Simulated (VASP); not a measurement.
# HfSeS in VASP: a series of runs, part 2 of 2

VASP 6.6.1.

## 3. Single point, PBE+D3(BJ)

INCAR reads:

```
SYSTEM = HfSeS
PREC = Accurate
ENCUT = 400
EDIFF = 1E-6
ISMEAR = 0
SIGMA = 0.02
LREAL = .False.
LASPH = .True.
NELM = 120
ALGO = Normal
ISIF = 2
LWAVE = .False.
LCHARG = .False.
LDIPOL = .True.
IDIPOL = 3
DIPOL = 0.5 0.5 0.500
GGA = PE
IVDW = 12
NBANDS = 18
GGA_COMPAT = .False.
NELMDL = -8
```

KPOINTS reads:

```
Automatic mesh
0
Gamma
  9 9 1
  0 0 0
```

POSCAR reads:

```
HfSeS
1.0
    3.5050000000      0.0000000000      0.0000000000
   -1.7525000000      3.0354190403      0.0000000000
    0.0000000000      0.0000000000     32.0000000000
Hf S Se
1 1 1
Direct
    0.0000000000      0.0000000000      0.5025091259
    0.3333333333      0.6666666667      0.5508863729
    0.3333333333      0.6666666667      0.4466988729
```

Potentials or basis: VASP PAW PBE potentials, release 64 (Hf_pv, S, Se).

Started as:

```bash
$ cat potpaw_PBE.64/Hf_pv/POTCAR potpaw_PBE.64/S/POTCAR potpaw_PBE.64/Se/POTCAR > POTCAR
$ mpirun -np 1 vasp_std > vasp.out
```

OUTCAR:

```text
SYSTEM = HfSeS
   PREC = Accurate
   ENCUT = 400
   EDIFF = 1E-6
   ISMEAR = 0
   LREAL = .False.
   LASPH = .True.
   NELM = 120
   ISIF = 2
   GGA = PE
   IVDW = 12
   NELMDL = -8
 IVDW          = 12

 ion  position               nearest neighbor table
   1  0.000  0.000  0.503-   2 2.55   2 2.55   2 2.55   3 2.70   3 2.70   3 2.70
   2  0.333  0.667  0.551-   1 2.55   1 2.55   1 2.55
   3  0.333  0.667  0.447-   1 2.70   1 2.70   1 2.70

  LATTYP: Found a hexagonal cell.
 ALAT       =     3.5050000000
 C/A-ratio  =     9.1298145506

  Lattice vectors:

 A1 = (   3.5050000000,   0.0000000000,   0.0000000000)
 A2 = (  -1.7525000000,   3.0354190403,   0.0000000000)
 A3 = (   0.0000000000,   0.0000000000,  32.0000000000)

Analysis of symmetry for initial positions (statically):
=====================================================================
 Subroutine PRICEL returns:
 Original cell was already a primitive cell.

 Routine SETGRP: Setting up the symmetry group for a
 hexagonal supercell.

 Subroutine GETGRP returns: Found  6 space group operations
 (whereof  6 operations were pure point group operations)
 out of a pool of 24 trial point group operations.

The static configuration has the point symmetry C_3v.

Analysis of symmetry for dynamics (positions and initial velocities):
=====================================================================
 Subroutine PRICEL returns:
 Original cell was already a primitive cell.

 Routine SETGRP: Setting up the symmetry group for a
 hexagonal supercell.

 Subroutine GETGRP returns: Found  6 space group operations
 (whereof  6 operations were pure point group operations)
 out of a pool of 24 trial point group operations.

The dynamic configuration has the point symmetry C_3v.

 Subroutine INISYM returns: Found  6 space group operations
 (whereof  6 operations are pure point group operations),
 and found     1 'primitive' translations

----------------------------------------------------------------------------------------
[... 109 lines left out ...]
   AEXX    =    0.0000 exact exchange contribution
   IVDW    =    12    specifies the selected vdW correction
   LEPSILON=     F    determine dielectric tensor
   LRPA    =     F    only Hartree local field effects (RPA)
 non-spin polarized calculation
 Gauss-broadening in eV      SIGMA  =   0.02
  energy-cutoff  :      400.00
  volume of cell :      340.45
 maximum number of plane-waves:      6213
 NGX is ok and might be reduce to    24
   NGX = 11   NGY = 11   NGZ =105

 dipolmoment           0.000000      0.000000      0.018669 electrons x Angstroem

 number of electron      21.9999999 magnetization

 dipolmoment           0.000000      0.000000     -0.001291 electrons x Angstroem

 Free energy of the ion-electron system (eV)
  ---------------------------------------------------
  ext. energy  EPLUGINS =         0.00000000
  ---------------------------------------------------
  free energy    TOTEN  =       -21.29738383 eV

  energy without entropy =      -21.29738383  energy(sigma->0) =      -21.29738383

 E-fermi :  -4.0958     XC(G=0):  -2.3009

 val. band max:       -4.2817277744   @ k =   0.0000   0.0000   0.0000
 cond. band min:      -3.6721492614   @ k =   0.4444  -0.0000   0.0000
 fundamental gap:      0.6095785130
 Fermi energy:        -4.0958170805

 k-point     1 :       0.0000    0.0000    0.0000
  band No.  band energies     occupation
      1     -34.7286      2.00000
      2     -34.7122      2.00000
      3     -34.7122      2.00000
      4     -17.3332      2.00000
      5     -16.1569      2.00000
      6      -8.8796      2.00000
[... 229 lines left out ...]
      5     -15.4832      2.00000
      6      -8.1143      2.00000
[... 10 lines left out ...]
     17       2.8114      0.00000
     18       3.2120      0.00000

------------------------ aborting loop because EDIFF is reached ----------------------------------------

 vacuum level on the upper side and lower side of the slab       (xc-potential included)        -0.018         0.004

 Edisp (eV)   -0.77228

 E8    (eV) :    -0.3644

  FORCE on cell =-STRESS in cart. coord.  units (eV):
  Direction    XX          YY          ZZ          XY          YZ          ZX
  --------------------------------------------------------------------------------------
  -------------------------------------------------------------------------------------
  Total       1.18855     1.18855    -1.35280     0.00000     0.00000    -0.00000
  in kB       5.59332     5.59332    -6.36633     0.00000     0.00000    -0.00000
  external pressure =        1.61 kB  Pullay stress =        0.00 kB

 VOLUME and BASIS-vectors are now :
 -----------------------------------------------------------------------------
  energy-cutoff  :      400.00
  volume of cell :      340.45
      direct lattice vectors                 reciprocal lattice vectors
     3.505000000  0.000000000  0.000000000     0.285306705  0.164721903  0.000000000
    -1.752500000  3.035419040  0.000000000     0.000000000  0.329443806  0.000000000
     0.000000000  0.000000000 32.000000000     0.000000000  0.000000000  0.031250000

 POSITION                                       TOTAL-FORCE (eV/Angst)
 -----------------------------------------------------------------------------------
      0.00000      0.00000     16.08029        -0.000000     -0.000000     -0.082130
     -0.00000      2.02361     17.62836        -0.000000      0.000000     -0.353590
     -0.00000      2.02361     14.29436         0.000000     -0.000000      0.435720
 -----------------------------------------------------------------------------------
    total drift:                                0.000000     -0.000000     -0.000724

  FREE ENERGIE OF THE ION-ELECTRON SYSTEM (eV)
  ---------------------------------------------------
  free  energy   TOTEN  =       -22.0696612985 eV

  energy  without entropy=      -22.0696612985  energy(sigma->0) =      -22.06966130

 vacuum level on the upper side and lower side of the slab         1.879         1.901
```

OSZICAR:

```text
N       E                     dE             d eps       ncg     rms          rms(c)
DAV:   1     0.100926049913E+03    0.10093E+03   -0.82444E+03   536   0.702E+02
DAV:   2    -0.106613218272E+02   -0.11159E+03   -0.10910E+03   600   0.152E+02
DAV:   3    -0.226423668744E+02   -0.11981E+02   -0.11936E+02   606   0.508E+01
[... 19 lines left out ...]
DAV:  23    -0.212973724669E+02   -0.12375E-04   -0.16915E-07   460   0.124E-03    0.122E-03
DAV:  24    -0.212973793187E+02   -0.68518E-05   -0.16363E-07   456   0.106E-03    0.642E-04
DAV:  25    -0.212973810954E+02   -0.17767E-05   -0.15538E-08   386   0.390E-04    0.325E-04
DAV:  26    -0.212973832844E+02   -0.21890E-05   -0.55134E-08   400   0.587E-04    0.242E-04
DAV:  27    -0.212973838311E+02   -0.54667E-06   -0.61221E-09   348   0.240E-04
   1 F= -.22069661E+02 E0= -.22069661E+02  d E =-.829689E-41
```

Wall time 66 s (1 thread of Intel Xeon 8481C, shared host); peak memory 0.35 GiB.

What came out:

- Free energy: -22.0697 eV
- Largest force: 0.436 eV/Å
- Band gap on the k mesh: 0.61 eV (least direct gap 0.98 eV)
- Dispersion energy per atom: -0.257 eV

Forces on the atoms (eV/Å):
```
Hf   0.000  0.000 -0.082
S    0.000  0.000 -0.354
Se   0.000  0.000  0.436
```

Caveat: semilocal functionals underestimate gaps, and a narrow one can read as zero; spin-orbit coupling is left out, which moves the levels of the heavy elements.

## 4. Single point, PBE+D3(BJ)

This run uses another cell than the first one.

INCAR reads:

```
  ALGO = Normal
  DIPOL = 0.5 0.5 0.500
  EDIFF = 1E-6
  ENCUT = 400
  GGA = PE
  GGA_COMPAT = False
  IDIPOL = 3
  ISIF = 2
  ISMEAR = 0
  IVDW = 12
  LASPH = True
  LCHARG = True
  LDIPOL = True
  LELF = True
  LREAL = False
  LVACPOTAV = True
  LVHAR = True
  LWAVE = False
  NBANDS = 18
  NELM = 120
  NELMDL = -8
  PREC = Accurate
  SIGMA = 0.02
```

KPOINTS reads:

```
k-points
0
Gamma
  9 9 1
```

POSCAR reads:

```
HfSeS
1.0
    3.5770000000      0.0000000000      0.0000000000
   -1.7885000000      3.0977728693      0.0000000000
    0.0000000000      0.0000000000     32.0000000000
Hf S Se
1 1 1
Direct
    0.0000000000      0.0000000000      0.5023207368
    0.3333333333      0.6666666667      0.5482457479
    0.3333333333      0.6666666667      0.4493394979
```

Started as:

```bash
$ cat potpaw_PBE.64/Hf_pv/POTCAR potpaw_PBE.64/S/POTCAR potpaw_PBE.64/Se/POTCAR > POTCAR
$ mpirun -np 1 vasp_std > vasp.out
```

It took 96 s on 1 thread of Intel Xeon 8481C, shared host; peak memory 0.35 GiB.

It converged, with:

```yaml
Free_energy: -22.0864 eV
Largest_force: 0.652 eV/Å
Band_gap_on_the_k_mesh: 0.94 eV (least direct gap 1.24 eV)
Dispersion_energy_per_atom: -0.251 eV
```

Forces in eV/Å, atoms in the order of the input:
```
Hf   0.000  0.000  0.095
S    0.000  0.000  0.556
Se   0.000  0.000 -0.652
```

Levels at points of the mesh, in eV from the valence-band top:
```tsv
k point	band 9	band 10	band 11	band 12	band 13	band 14
(0.00, 0.00, 0.00)	-0.39	-0.14	-0.14	2.65	4.18	4.18
```

Caveat: spin-orbit coupling is left out, which moves the levels of the heavy elements.

## 5. Single point, PBE+D3(BJ)

INCAR reads:

```
PREC = Accurate ; ENCUT = 400
EDIFF = 1E-6 ; ISMEAR = 0
SIGMA = 0.02 ; LREAL = F
LASPH = T ; NELM = 120
ALGO = Normal ; ISIF = 2
LWAVE = F ; LCHARG = F
LDIPOL = T ; IDIPOL = 3
DIPOL = 0.5 0.5 0.500 ; GGA = PE
IVDW = 12 ; NBANDS = 18
GGA_COMPAT = F ; NELMDL = -8
```

KPOINTS reads:

```
Automatic mesh
0
Gamma
  9 9 1
```

POSCAR reads:

```
HfSeS
1.0
    3.5050000000      0.0000000000      0.0000000000
   -1.7525000000      3.0354190403      0.0000000000
    0.0000000000      0.0000000000     32.0000000000
Hf S Se
1 1 1
Direct
    0.0000000000      0.0000000000      0.5024143740
    0.3333333333      0.6666666667      0.5495582479
    0.3333333333      0.6666666667      0.4480269979
```

Started as:

```bash
$ cat potpaw_PBE.64/Hf_pv/POTCAR potpaw_PBE.64/S/POTCAR potpaw_PBE.64/Se/POTCAR > POTCAR
$ mpirun -np 1 vasp_std > vasp.out
```

It took 65 s on 1 thread of Intel Xeon 8481C, shared host; peak memory 0.35 GiB.

It converged, with:

```yaml
Free_energy: -22.0766 eV
Largest_force: 0.256 eV/Å
Band_gap_on_the_k_mesh: 0.77 eV (least direct gap 1.12 eV)
Dispersion_energy_per_atom: -0.260 eV
```

Forces on the atoms (eV/Å):
```
Hf   0.000  0.000 -0.022
S    0.000  0.000  0.256
Se   0.000  0.000 -0.234
```

Levels at points of the mesh, in eV from the valence-band top:
| k point | band 9 | band 10 | band 11 | band 12 | band 13 | band 14 |
| --- | --- | --- | --- | --- | --- | --- |
| (0.00, 0.00, 0.00) | -0.75 | 0.00 | 0.00 | 2.35 | 4.20 | 4.20 |

Caveat: semilocal functionals underestimate gaps, and a narrow one can read as zero; spin-orbit coupling is left out, which moves the levels of the heavy elements.

## 6. Single point, PBE+D3(BJ)

This run uses another cell than the first one.

INCAR reads:

```
ALGO = Normal ; DIPOL = 0.5 0.5 0.500
EDIFF = 1E-6 ; ENCUT = 400
GGA = PE ; GGA_COMPAT = False
IDIPOL = 3 ; ISIF = 2
ISMEAR = 0 ; IVDW = 12
LASPH = True ; LCHARG = False
LDIPOL = True ; LREAL = False
LWAVE = False ; NBANDS = 18
NELM = 120 ; NELMDL = -8
PREC = Accurate ; SIGMA = 0.02
```

KPOINTS reads:

```
k-points
0
Gamma
  9 9 1
```

POSCAR reads:

```
HfSeS
1.0
    3.4340000000      0.0000000000      0.0000000000
   -1.7170000000      2.9739312366      0.0000000000
    0.0000000000      0.0000000000     32.0000000000
Hf S Se
1 1 1
Direct
    0.0000000000      0.0000000000      0.5026027630
    0.3333333333      0.6666666667      0.5521988729
    0.3333333333      0.6666666667      0.4453863729
```

Potentials or basis: VASP PAW PBE potentials, release 64 (Hf_pv, S, Se).

Started as:

```bash
$ cat potpaw_PBE.64/Hf_pv/POTCAR potpaw_PBE.64/S/POTCAR potpaw_PBE.64/Se/POTCAR > POTCAR
$ mpirun -np 1 vasp_std > vasp.out
```

It took 1.7 min on 1 thread of Intel Xeon (Emerald Rapids), shared host; peak memory 0.34 GiB.

The run converged. Its results:

| Quantity | Value |
| --- | --- |
| Free energy | -21.9428 eV |
| Largest force | 0.798 eV/Å |
| Band gap on the k mesh | 0.27 eV (least direct gap 0.69 eV) |
| Dispersion energy per atom | -0.267 eV |

Forces on the atoms (eV/Å):
```
Hf   0.000  0.000 -0.147
S    0.000  0.000 -0.651
Se   0.000  0.000  0.798
```

Levels at points of the mesh, in eV from the valence-band top:
```
           k point  band 8  band 9  band 10  band 11  band 12  band 13  band 14  band 15
(0.00, 0.00, 0.00)   -1.66   -1.49     0.00     0.00     1.55     3.72     3.72     4.02
```

Caveat: semilocal functionals underestimate gaps, and a narrow one can read as zero; spin-orbit coupling is left out, which moves the levels of the heavy elements.

## 7. Single point, PBE+D3(BJ)

This run uses another cell than the first one.

INCAR reads:

```
  PREC = Accurate
  ENCUT = 400
  EDIFF = 1E-6
  ISMEAR = 0
  SIGMA = 0.02
  LREAL = False
  LASPH = True
  NELM = 120
  ALGO = Normal
  ISIF = 2
  LWAVE = False
  LCHARG = False
  LDIPOL = True
  IDIPOL = 3
  DIPOL = 0.5 0.5 0.500
  GGA = PE
  IVDW = 12
  NBANDS = 18
  GGA_COMPAT = False
  NELMDL = -8
```

KPOINTS reads:

```
regular mesh
0
Gamma
  9 9 1
```

POSCAR reads:

```
HfSeS
1.0
    3.4340000000      0.0000000000      0.0000000000
   -1.7170000000      2.9739312366      0.0000000000
    0.0000000000      0.0000000000     32.0000000000
Hf S Se
1 1 1
Direct
    0.0000000000      0.0000000000      0.5024143740
    0.3333333333      0.6666666667      0.5495582479
    0.3333333333      0.6666666667      0.4480269979
```

Started as:

```bash
$ cat potpaw_PBE.64/Hf_pv/POTCAR potpaw_PBE.64/S/POTCAR potpaw_PBE.64/Se/POTCAR > POTCAR
$ mpirun -np 1 vasp_std > vasp.out
```

It took 98 s on 1 thread of Intel Xeon (Emerald Rapids), shared host; peak memory 0.34 GiB.

Results (log left out):

- Free energy: -21.9594 eV
- Largest force: 0.605 eV/Å
- Band gap on the k mesh: 0.60 eV (least direct gap 0.95 eV)
- Dispersion energy per atom: -0.272 eV

Forces on the atoms (eV/Å):
```
Hf   0.000  0.000 -0.058
S    0.000  0.000  0.605
Se   0.000  0.000 -0.548
```

Levels at points of the mesh, in eV from the valence-band top:
```tsv
k point	band 7	band 8	band 9	band 10	band 11	band 12	band 13	band 14	band 15	band 16
(0.00, 0.00, 0.00)	-1.74	-1.74	-1.01	0.00	0.00	2.14	4.25	4.25	4.36	4.36
```

Caveat: semilocal functionals underestimate gaps, and a narrow one can read as zero; spin-orbit coupling is left out, which moves the levels of the heavy elements.

## 8. The runs side by side

```tsv
cell	gap on the mesh (eV)	largest force (eV/Å)
a = 3.505, b = 3.505, c = 32.000 Å, angles 90.0, 90.0, 120.0°, 3 atoms, atomic positions A	0.77	2.67
a = 3.505, b = 3.505, c = 32.000 Å, angles 90.0, 90.0, 120.0°, 3 atoms, atomic positions B	0.61	0.44
a = 3.577, b = 3.577, c = 32.000 Å, angles 90.0, 90.0, 120.0°, 3 atoms, atomic positions C	0.94	0.65
a = 3.505, b = 3.505, c = 32.000 Å, angles 90.0, 90.0, 120.0°, 3 atoms, atomic positions D	0.77	0.26
a = 3.434, b = 3.434, c = 32.000 Å, angles 90.0, 90.0, 120.0°, 3 atoms, atomic positions E	0.27	0.80
a = 3.434, b = 3.434, c = 32.000 Å, angles 90.0, 90.0, 120.0°, 3 atoms, atomic positions D	0.60	0.61
```

Alike in all rows: task single point; level PBE+D3(BJ); potentials or basis VASP PAW PBE potentials, release 64 (Hf_pv, S, Se); no spin polarisation; k mesh 9 × 9 × 1; cutoff (eV) 400; smearing gaussian 0.02 eV.

Caveats: spin-orbit coupling is left out, which moves the levels of the heavy elements; semilocal functionals underestimate gaps, and a narrow one can read as zero (at least some runs).

Absolute energies hang on the potentials; compare differences alone.
